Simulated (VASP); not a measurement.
# Rh in VASP: notebook, part 2 of 2

VASP 6.6.1.

## (3) Single point, PBEsol

This run uses another cell than the first one, of 13.51 Å³/atom, 0.997 times its volume.

The input, INCAR:

```
PREC = Accurate
ENCUT = 500
EDIFF = 1E-6
ISMEAR = 0
SIGMA = 0.1
LREAL = False
LASPH = True
NELM = 120
ALGO = Normal
ISIF = 2
LWAVE = False
LCHARG = False
GGA = PS
NBANDS = 14
GGA_COMPAT = False
```

The input, KPOINTS:

```
regular mesh
0
Gamma
  9 9 9
```

The input, POSCAR:

```
Rh
1.0
    1.3365217141      0.7716411714      2.1825691887
   -1.3365217141      0.7716411714      2.1825691887
    0.0000000000     -1.5432823428      2.1825691887
Rh
1
Direct
    0.0000000000      0.0000000000      0.0000000000
```

Potentials or basis: VASP PAW PBE potentials, release 64 (Rh_pv).

The run is started by

```console
$ cat potpaw_PBE.64/Rh_pv/POTCAR > POTCAR
$ mpirun -np 1 vasp_std > vasp.out
```

OUTCAR:

```text
PREC = Accurate
   ENCUT = 500
   EDIFF = 1E-6
   ISMEAR = 0
   LREAL = False
   LASPH = True
   NELM = 120
   ISIF = 2
   GGA = PS

 ion  position               nearest neighbor table
   1  0.000  0.000  0.000-

  LATTYP: Found a trigonal (rhomboedric) cell.
 ALAT       =     2.6730747564
 COS(alpha) =     0.5000117198

  Lattice vectors:

 A1 = (   1.3365217141,   0.7716411714,   2.1825691887)
 A2 = (  -1.3365217141,   0.7716411714,   2.1825691887)
 A3 = (   0.0000000000,  -1.5432823428,   2.1825691887)

Analysis of symmetry for initial positions (statically):
=====================================================================
 Subroutine PRICEL returns:
 Original cell was already a primitive cell.

 Routine SETGRP: Setting up the symmetry group for a
 trigonal (rhombohedral) supercell.

 Subroutine GETGRP returns: Found 12 space group operations
 (whereof 12 operations were pure point group operations)
 out of a pool of 12 trial point group operations.

The static configuration has the point symmetry D_3d.

Analysis of symmetry for dynamics (positions and initial velocities):
=====================================================================
 Subroutine PRICEL returns:
 Original cell was already a primitive cell.

 Routine SETGRP: Setting up the symmetry group for a
 trigonal (rhombohedral) supercell.

 Subroutine GETGRP returns: Found 12 space group operations
 (whereof 12 operations were pure point group operations)
 out of a pool of 12 trial point group operations.

The dynamic configuration has the point symmetry D_3d.

 Subroutine INISYM returns: Found 12 space group operations
 (whereof 12 operations are pure point group operations),
 and found     1 'primitive' translations

----------------------------------------------------------------------------------------

                                     Primitive cell

  volume of cell :      13.5055

  direct lattice vectors                    reciprocal lattice vectors
     1.336521714  0.771641171  2.182569189     0.374105407  0.215989858  0.152725208
    -1.336521714  0.771641171  2.182569189    -0.374105407  0.215989858  0.152725208
     0.000000000 -1.543282343  2.182569189     0.000000000 -0.431979715  0.152725208

  length of vectors
     2.673074756  2.673074756  2.673074756     0.458182784  0.458182784  0.458182784

  position of ions in fractional coordinates (direct lattice)
     0.000000000  0.000000000  0.000000000

  ion indices of the primitive-cell ions
   primitive index   ion index
                 1           1

----------------------------------------------------------------------------------------

 KPOINTS: regular mesh

Automatic generation of k-mesh.
 Grid dimensions read from file:
 generate k-points for:    9    9    9

 Generating k-lattice:

  Cartesian coordinates                     Fractional coordinates (reciprocal lattice)
     0.041567267  0.023998873  0.016969468     0.111111111 -0.000000000 -0.000000000
    -0.041567267  0.023998873  0.016969468    -0.000000000  0.111111111 -0.000000000
     0.000000000 -0.047997746  0.016969468    -0.000000000 -0.000000000  0.111111111

  Length of vectors
     0.050909198  0.050909198  0.050909198

  Shift w.r.t. Gamma in fractional coordinates (k-lattice)
     0.000000000  0.000000000  0.000000000

 Subroutine IBZKPT returns following result:
 ===========================================

 Found     85 irreducible k-points:

 Following reciprocal coordinates:
            Coordinates               Weight
  0.000000  0.000000  0.000000      1.000000
  0.111111 -0.000000 -0.000000      6.000000
  0.111111  0.111111  0.111111      2.000000
  0.222222  0.000000  0.000000      6.000000
  0.222222  0.222222  0.222222      2.000000
  0.333333  0.000000 -0.000000      6.000000
[... 16 lines left out ...]
 -0.333333  0.111111  0.000000     12.000000
  0.111111  0.111111  0.444444      6.000000
 [... further k-points ...]
   k-points           NKPTS =     85   k-points in BZ     NKDIM =     85   number of bands    NBANDS=     14
   number of dos      NEDOS =    301   number of ions     NIONS =      1
   total plane-waves  NPLWV =   8000
   dimension x,y,z NGX =    20 NGY =   20 NGZ =   20
   dimension x,y,z NGXF=    40 NGYF=   40 NGZF=   40
   ions per type =               1
   NGX,Y,Z   is equivalent  to a cutoff of  12.44, 12.44, 12.44 a.u.
   NGXF,Y,Z  is equivalent  to a cutoff of  24.88, 24.88, 24.88 a.u.
 SYSTEM =  unknown system
   PREC   = accura    normal or accurate (medium, high low for compatibility)
   ISTART =      0    job   : 0-new  1-cont  2-samecut
   ICHARG =      2    charge: 1-file 2-atom 10-const
   ISPIN  =      1    spin polarized calculation?
   LNONCOLLINEAR =      F non collinear calculations
   LSORBIT =      F    spin-orbit coupling
   LASPH  =      T    aspherical Exc in radial PAW
   ENCUT  =  500.0 eV  36.75 Ry    6.06 a.u.   4.87  4.87  4.87*2*pi/ulx,y,z
   NELM   =    120;   NELMIN=  2; NELMDL= -5     # of ELM steps
   EDIFF  = 0.1E-05   stopping-criterion for ELM
   LREAL  =      F    real-space projection
   EDIFFG = 0.1E-04   stopping-criterion for IOM
   NSW    =      0    number of steps for IOM
   IBRION =     -1    ionic relax: 0-MD 1-quasi-New 2-CG
   NFREE  =      0    steps in history (QN), initial steepest desc. (CG)
   ISIF   =      2    stress and relaxation
   ISYM   =      2    0-nonsym 1-usesym 2-fastsym
   POTIM  = 0.5000    time-step for ionic-motion
   TEBEG  =    0.0;   TEEND  =   0.0 temperature during run
   PSTRESS=    0.0 pullay stress
   NELECT =      15.0000    total number of electrons
   NUPDOWN=      -1.0000    fix difference up-down
   EMIN   =  10.00;   EMAX   =-10.00  energy-range for DOS
   EFERMI =   0.00;   METHOD = LEGACY
   ISMEAR =     0;   SIGMA  =   0.10  broadening in eV -4-tet -1-fermi 0-gaus
   EFERMI_NEDOS =   21; number of points for ismear=-14 and -15
   IALGO  =     38    algorithm
   IMIX   =      4    mixing-type and parameters
     AMIX     =   0.40;   BMIX     =  1.00
     AMIX_MAG =   1.60;   BMIX_MAG =  1.00
  volume/ion in A,a.u.               =      13.51        91.14
  Fermi-wavevector in a.u.,A,eV,Ry     =   1.695385  3.203813 39.107642  2.874331
  Thomas-Fermi vector in A             =   2.776439
   LORBIT       =      0    0 simple, 1 ext, 2 COOP (PROOUT), +10 PAW based schemes
   GGA     = PS    functional components
   LHFCALC =     F    Hartree Fock is set to
   AEXX    =    0.0000 exact exchange contribution
   IVDW    =     0    specifies the selected vdW correction
   LEPSILON=     F    determine dielectric tensor
   LRPA    =     F    only Hartree local field effects (RPA)
 non-spin polarized calculation
 Gauss-broadening in eV      SIGMA  =   0.10
  energy-cutoff  :      500.00
  volume of cell :       13.51
 maximum number of plane-waves:       349
   NGX =  9   NGY =  9   NGZ =  9

 number of electron      15.0000007 magnetization

 Free energy of the ion-electron system (eV)
  ---------------------------------------------------
  ext. energy  EPLUGINS =         0.00000000
  ---------------------------------------------------
  free energy    TOTEN  =        -8.13456637 eV

  energy without entropy =       -8.12922117  energy(sigma->0) =       -8.13189377

 E-fermi :  12.0101     XC(G=0): -14.3357

 val. band max:       11.9261184608   @ k =   0.3333   0.2222  -0.0000
 cond. band min:      12.0161431108   @ k =  -0.3333   0.3333   0.0000
 fundamental gap:      0.0900246499
 Fermi energy:        12.0101133289

 k-point     1 :       0.0000    0.0000    0.0000
  band No.  band energies     occupation
      1     -34.2955      2.00000
      2     -34.2955      2.00000
      3     -34.2955      2.00000
      4       3.8990      2.00000
      5       8.8990      2.00000
      6       8.8992      2.00000
      7       8.8992      2.00000
      8      11.0587      2.00000
      9      11.0587      2.00000
     10      28.0169      0.00000
     11      32.3633      0.00000
     12      33.5521      0.00000
     13      33.5526      0.00000
     14      33.5526      0.00000
[... 375 lines left out ...]
 k-point    24 :       0.1111    0.1111    0.4444
  band No.  band energies     occupation
      1     -34.9390      2.00000
      2     -34.4658      2.00000
      3     -34.3857      2.00000
      4       6.2941      2.00000
      5       8.7491      2.00000
      6       9.2647      2.00000
      7       9.7826      2.00000
      8      11.6366      2.00000
      9      13.7054      0.00000
     10      23.6020      0.00000
     11      28.6812      0.00000
     12      32.1714      0.00000
     13      32.3907      0.00000
     14      35.6271      0.00000

 [... further k-points ...]
[... 5 lines left out ...]
  --------------------------------------------------------------------------------------
  -------------------------------------------------------------------------------------
  Total       -0.0040737     -0.0040737     -0.0047285      0.0000000     -0.0000000      0.0000000
  in kB       -0.4832743     -0.4832743     -0.5609465      0.0000000     -0.0000000      0.0000000
  external PRESSURE =      -0.5091650 kB  Pullay stress =       0.0000000 kB

 VOLUME and BASIS-vectors are now :
 -----------------------------------------------------------------------------
  energy-cutoff  :      500.00
  volume of cell :       13.51
      direct lattice vectors                 reciprocal lattice vectors
     1.336521714  0.771641171  2.182569189     0.374105407  0.215989858  0.152725208
    -1.336521714  0.771641171  2.182569189    -0.374105407  0.215989858  0.152725208
     0.000000000 -1.543282343  2.182569189     0.000000000 -0.431979715  0.152725208

 POSITION                                       TOTAL-FORCE (eV/Angst)
 -----------------------------------------------------------------------------------
      0.00000      0.00000      0.00000         0.000000      0.000000      0.000000
 -----------------------------------------------------------------------------------
    total drift:                               -0.000000     -0.000000      0.000000

  FREE ENERGIE OF THE ION-ELECTRON SYSTEM (eV)
  ---------------------------------------------------
  free  energy   TOTEN  =        -8.1345663658 eV

  energy  without entropy=       -8.1292211693  energy(sigma->0) =       -8.13189377
```

OSZICAR:

```text
N       E                     dE             d eps       ncg     rms          rms(c)
DAV:   1     0.113936243367E+03    0.11394E+03   -0.85272E+03  2396   0.111E+03
DAV:   2    -0.732008844466E+01   -0.12126E+03   -0.11574E+03  2620   0.332E+02
DAV:   3    -0.877982416630E+01   -0.14597E+01   -0.14574E+01  2950   0.402E+01
DAV:   4    -0.878505300333E+01   -0.52288E-02   -0.52287E-02  2656   0.245E+00
DAV:   5    -0.878509749729E+01   -0.44494E-04   -0.44495E-04  2806   0.199E-01    0.115E+01
DAV:   6    -0.816183098097E+01    0.62327E+00   -0.98430E-01  2512   0.140E+01    0.359E+00
DAV:   7    -0.813959584612E+01    0.22235E-01   -0.21360E-02  2668   0.183E+00    0.165E+00
DAV:   8    -0.813490843926E+01    0.46874E-02   -0.56333E-03  2458   0.104E+00    0.276E-01
DAV:   9    -0.813456103531E+01    0.34740E-03   -0.37520E-04  2458   0.278E-01    0.244E-02
DAV:  10    -0.813456637709E+01   -0.53418E-05   -0.29287E-06  2788   0.204E-02    0.695E-03
DAV:  11    -0.813456636577E+01    0.11324E-07   -0.11497E-06  1300   0.151E-02
   1 F= -.81345664E+01 E0= -.81318938E+01  d E =-.534520E-02
```

stdout:

```text
POSCAR found type information on POSCAR Rh
 POSCAR found :  1 types and       1 ions
 scaLAPACK will be used
 -----------------------------------------------------------------------------
|                                                                             |
|                                                                             |
|     You enforced a specific xc type in the INCAR file but a different       |
[... 26 lines left out ...]
 -----------------------------------------------------------------------------

 LDA part: xc-table for (Slater+PW92), standard interpolation
 POSCAR, INCAR and KPOINTS ok, starting setup
 FFT: planning ... GRIDC
 FFT: planning ... GRID_SOFT
 FFT: planning ... GRID
 WAVECAR not read
 entering main loop
```

Wall time 6.2 s (1 thread of Intel Xeon 6975P-C (Granite Rapids), shared host); peak memory 0.13 GiB.

Results:

```yaml
Free_energy: -8.1346 eV
Pressure: -0.1 GPa
```

Caveat: the PAW data sets were made with another functional, which shifts forces and pressure a little.

## (4) Single point, PBEsol

This run uses another cell than the first one, of 14.34 Å³/atom, 1.059 times its volume.

The input, INCAR:

```
SYSTEM = Rh
ALGO     = Normal         ! electronic algorithm
EDIFF    = 1E-6           ! SCF threshold, eV
ENCUT    = 500            ! plane-wave cutoff, eV
GGA      = PS             ! functional
GGA_COMPAT= .FALSE.      
ISIF     = 2              ! what is computed and relaxed
ISMEAR   = 0              ! smearing method
LASPH    = .TRUE.         ! aspherical terms in the spheres
LCHARG   = .TRUE.         ! write CHGCAR
LELF     = .TRUE.         ! ELF
LREAL    = .FALSE.        ! projectors in reciprocal space
LVHAR    = .TRUE.       
LWAVE    = .FALSE.        ! write WAVECAR
NBANDS   = 14             ! bands
NELM     = 120            ! most SCF steps
PREC     = Accurate       ! precision mode
SIGMA    = 0.1            ! smearing width, eV
```

The input, KPOINTS:

```
k-points
0
G
  10 10 10
  0 0 0
```

The input, POSCAR:

```
Rh
1.0
   -1.3307474527      1.3307474527      2.0245381180
    1.3307474527     -1.3307474527      2.0245381180
    1.3307474527      1.3307474527     -2.0245381180
Rh
1
Direct
    0.0000000000      0.0000000000      0.0000000000
```

The run is started by

```console
$ cat potpaw_PBE.64/Rh_pv/POTCAR > POTCAR
$ mpirun -np 1 vasp_std > vasp.out
```

Wall time 7 s (1 thread of Intel Xeon 6975P-C (Granite Rapids), shared host); peak memory 0.13 GiB.

The run converged. Its results:

| Quantity | Value |
| --- | --- |
| Free energy | -8.0738 eV |
| Pressure | -14.6 GPa |

Stress tensor (GPa, compression positive):
```
 -9.34   0.00   0.00
  0.00  -9.34   0.00
  0.00   0.00 -24.97
```

Levels at points of the mesh, in eV from the Fermi level:
| k point | band 4 | band 5 | band 6 | band 7 | band 8 | band 9 | band 10 | band 11 |
| --- | --- | --- | --- | --- | --- | --- | --- | --- |
| (0.00, 0.00, 0.00) | -7.77 | -3.43 | -2.64 | -2.64 | -1.45 | -0.51 | 16.02 | 19.82 |
| (0.50, 0.00, 0.00) | -5.85 | -3.36 | -2.60 | 0.33 | 0.67 | 0.69 | 8.17 | 15.28 |
| (0.50, 0.50, 0.00) | -5.99 | -5.61 | 0.42 | 0.54 | 1.24 | 3.62 | 12.24 | 12.34 |
| (0.50, 0.50, 0.50) | -5.98 | -5.62 | 0.55 | 0.84 | 0.84 | 2.15 | 10.37 | 13.86 |

Caveat: the PAW data sets were made with another functional, which shifts forces and pressure a little.

## (5) Relaxation of cell and atoms, PBEsol

This run uses another cell than the first one, of 14.34 Å³/atom, 1.059 times its volume.

The input, INCAR:

```
SYSTEM = Rh
PREC = Accurate
ENCUT = 500
EDIFF = 1E-7
ISMEAR = 0
SIGMA = 0.1
LREAL = .False.
LASPH = .True.
NELM = 120
ALGO = Normal
ISIF = 3
LWAVE = .False.
LCHARG = .False.
GGA = PS
IBRION = 2
NSW = 90
EDIFFG = -0.04
GGA_COMPAT = .False.
NELMIN = 4
```

The input, KPOINTS:

```
regular mesh
0
Gamma
  8 8 8
  0 0 0
```

POSCAR is that of step 4.

The run is started by

```console
$ cat potpaw_PBE.64/Rh_pv/POTCAR > POTCAR
$ mpirun -np 1 vasp_std > vasp.out
```

It took 22 s on 1 thread of Intel Xeon 6975P-C (Granite Rapids), shared host; peak memory 0.13 GiB.

It converged, with:

- Free energy: -8.1067 eV
- Relaxed volume: 13.54 Å³/atom
- Relaxed cell: a = 2.675 Å, b = 2.675 Å, c = 2.675 Å, α = 119.99°, β = 119.99°, γ = 90.01°
- Space group after relaxing (to 0.05 Å): Fm-3m (No. 225)
- Energy gained by relaxing: 70.4 meV/atom
- Ionic steps: 8
- Pressure after relaxing: 0.0 GPa

The path:
| step | energy change (eV) | largest force (eV/Å) | pressure (GPa) | volume (Å³) |
| --- | --- | --- | --- | --- |
| 1 | 0.0000 | 0.0000 | -13.75 | 14.34 |
| 2 | 0.1594 | 0.0000 | 51.50 | 11.92 |
| 3 | -0.0514 | 0.0000 | 2.02 | 13.47 |
| 4 | -0.0515 | 0.0000 | 2.66 | 13.44 |
| 5 | -0.0702 | 0.0000 | 0.99 | 13.50 |
| 6 | -0.0702 | 0.0000 | 1.01 | 13.49 |
| 7 | -0.0698 | 0.0000 | -2.02 | 13.64 |
| 8 | -0.0704 | 0.0000 | 0.01 | 13.54 |

Final structure:
```
CELL_PARAMETERS angstrom
-1.33777 1.33777 1.89155
1.33777 -1.33777 1.89155
1.33777 1.33777 -1.89155
ATOMIC_POSITIONS crystal
Rh 0.00000 0.00000 0.00000
```

Levels at points of the mesh, in eV from the Fermi level:
| k point | band 3 | band 4 | band 5 | band 6 | band 7 | band 8 | band 9 | band 10 | band 11 |
| --- | --- | --- | --- | --- | --- | --- | --- | --- | --- |
| (0.00, 0.00, 0.00) | -46.36 | -8.21 | -3.19 | -3.19 | -3.19 | -1.01 | -1.01 | 15.87 | 20.36 |
| (0.50, 0.00, 0.00) | -46.47 | -6.32 | -3.26 | -3.26 | 0.58 | 0.59 | 0.60 | 8.72 | 15.39 |
| (0.50, 0.50, 0.00) | -46.65 | -6.51 | -6.14 | 0.57 | 1.00 | 1.01 | 3.16 | 12.40 | 13.29 |
| (0.50, 0.50, 0.50) | -46.65 | -6.51 | -6.14 | 0.57 | 1.01 | 1.01 | 3.16 | 12.41 | 13.28 |

Caveat: the k points lie up to 0.42 Å⁻¹ apart in the final cell; the PAW data sets were made with another functional, which shifts forces and pressure a little.

## (6) The runs side by side

```tsv
task	cell	k mesh	gap on the mesh (eV)	pressure (GPa)
single point	a = 2.676 Å, angles 120.0, 120.0, 90.0°, 1 atom	8 × 8 × 8	none	-0.1
single point	a = 2.673 Å, angles 60.0°, 1 atom	9 × 9 × 9	none	-0.1
single point	a = 2.764 Å, angles 122.4, 122.4, 85.8°, 1 atom	10 × 10 × 10	none	-14.6
relaxation of cell and atoms	relaxed from a = 2.764 Å, angles 122.4, 122.4, 85.8°, 1 atom	8 × 8 × 8	none	0.0
```

Alike in all rows: level PBEsol; potentials or basis VASP PAW PBE potentials, release 64 (Rh_pv); no spin polarisation; cutoff (eV) 500; smearing gaussian 0.1 eV.

Caveats: some runs use coarse meshes; the PAW data sets were made with another functional, which shifts forces and pressure a little.

Total energies depend on the potentials used, so only differences within one code and one set of settings carry meaning.
